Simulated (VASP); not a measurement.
## SnS2: single point with PBE+D3(BJ)

System: SnS2, a slab with vacuum.

```xyz
12
Lattice="3.6685 0.0000 0.0000 -1.8343 3.1770 0.0000 0.0000 0.0000 37.4369" Properties=species:S:1:pos:R:3 pbc="T T T"
S     0.0000    0.0000    8.5000
S     1.8343    1.0590   11.4579
S     0.0000    0.0000   14.3263
S     0.0000    2.1180   17.2842
S     0.0000    0.0000   20.1536
S     1.8343    1.0590   23.1114
S     0.0000    0.0000   25.9826
S     0.0000    2.1180   28.9443
Sn    0.0000    2.1180    9.9803
Sn    1.8343    1.0590   15.8067
Sn    0.0000    2.1180   21.6335
Sn    1.8343    1.0590   27.4631
```

| Item | Value |
| --- | --- |
| Program | VASP 6.6.1 |
| Task | single point |
| Functional | PBE |
| Dispersion | D3(BJ) |
| Potentials or basis | VASP PAW PBE potentials, release 64 (S, Sn_d) |
| Cutoff | 520 eV |
| k mesh | 9 × 9 × 1 |
| Occupations | gaussian, width 0.05 eV |
| Spin | no spin polarisation |
| Dipole correction | yes |
| Further INCAR settings | ALGO = Normal; EDIFF = 1e-07; NBANDS = 64 |

* Largest force: 0.017 eV/Å
* Band gap on the k mesh: 1.31 eV (least direct gap 1.58 eV)
* Dispersion energy per atom: -0.302 eV

Forces in eV/Å, atoms in the order of the input:
```
S    0.000  0.000 -0.017
S    0.000  0.000  0.015
S    0.000  0.000  0.011
S    0.000  0.000 -0.004
S    0.000  0.000  0.006
S    0.000  0.000 -0.007
S    0.000  0.000  0.008
S    0.000  0.000 -0.008
Sn   0.000  0.000 -0.003
Sn   0.000  0.000 -0.005
Sn   0.000  0.000  0.000
Sn   0.000  0.000  0.003
```

Levels at points of the mesh, in eV from the valence-band top:
```tsv
k point	band 48	band 49	band 50	band 51	band 52	band 53	band 54	band 55	band 56	band 57
(0.00, 0.00, 0.00)	-0.24	-0.24	-0.20	-0.20	-0.16	1.96	2.29	2.68	2.98	3.62
```

Wall time 9.2 min on 1 thread of Intel(R) Xeon(R) Platinum 8488C (Sapphire Rapids), with other jobs on the host, peak memory 0.64 GiB.

Caveat: spin-orbit coupling is left out, which moves the levels of the heavy elements.
